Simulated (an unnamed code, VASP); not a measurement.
**One calculation of VAsS3, two programs**

```
V As S
1.0
     4.34798    0.00000    0.00000
     0.00000    4.34798    0.00000
     0.00000    0.00000    4.40247
V As S
1 1 3
Direct
  0.00000 0.00000 0.00000
  0.50000 0.50000 0.51500
  0.50000 0.50000 0.97500
  0.00000 0.50000 0.48500
  0.50000 0.00000 0.48500
```

Alike in both runs: task relaxation of cell and atoms; functional PBE; k mesh 4 × 4 × 4; occupations gaussian, width 0.1 eV; collinear spin.

|  | VASP | unnamed code |
| --- | --- | --- |
| version | VASP 6.6.1 | unnamed code |
| potentials or method | VASP PAW PBE potentials, release 64 (V_sv, As, S) | scalar-relativistic, plane waves, PAW |
| plane-wave cutoff (eV) | 600 | 420 |
| valence electrons in the cell | 36 | 46 |

The unnamed code gave:

- gap on the k mesh at the Fermi level, each at its own relaxed structure (eV): none
- net moment per atom (μB): 0.48
- size of the moment on the site where the two differ most (μB): 2.07
- relaxed volume (Å³/atom): 24.42
- relaxed length of the cell vector where the two differ most in proportion (Å): 5.914

Question: Estimate VASP's values.

Answer: gap on the k mesh at the Fermi level, each at its own relaxed structure (eV): none; net moment per atom (μB): 0.48; size of the moment on the site where the two differ most (μB): 2.28; relaxed volume (Å³/atom): 24.17; relaxed length of the cell vector where the two differ most in proportion (Å): 5.888.

Site moments also hang on the region over which each program counts them. A gap of «none» marks a metal or a gap that the smearing closes. VASP's potentials hold 36 valence electrons a cell and the unnamed code's 46, so a difference there can come from the potentials and not from the codes.

The k mesh is coarse, so the values compare programs but aren't converged. Noted on VASP's run: the volume moved by over 15 %.

Time and hardware:

- unnamed code: 157 s of wall time on 1 thread of an Arm Neoverse V2, started by `dft run input.yaml --threads 1 --pin off --max-ram 2560MiB --backend cpu --events-out ev --progress --plain --runs-dir out`.

Each run was timed once on a shared host, so it is rough. The unnamed code's time covers its whole relaxation, of 15 steps. The unnamed code was a development build.
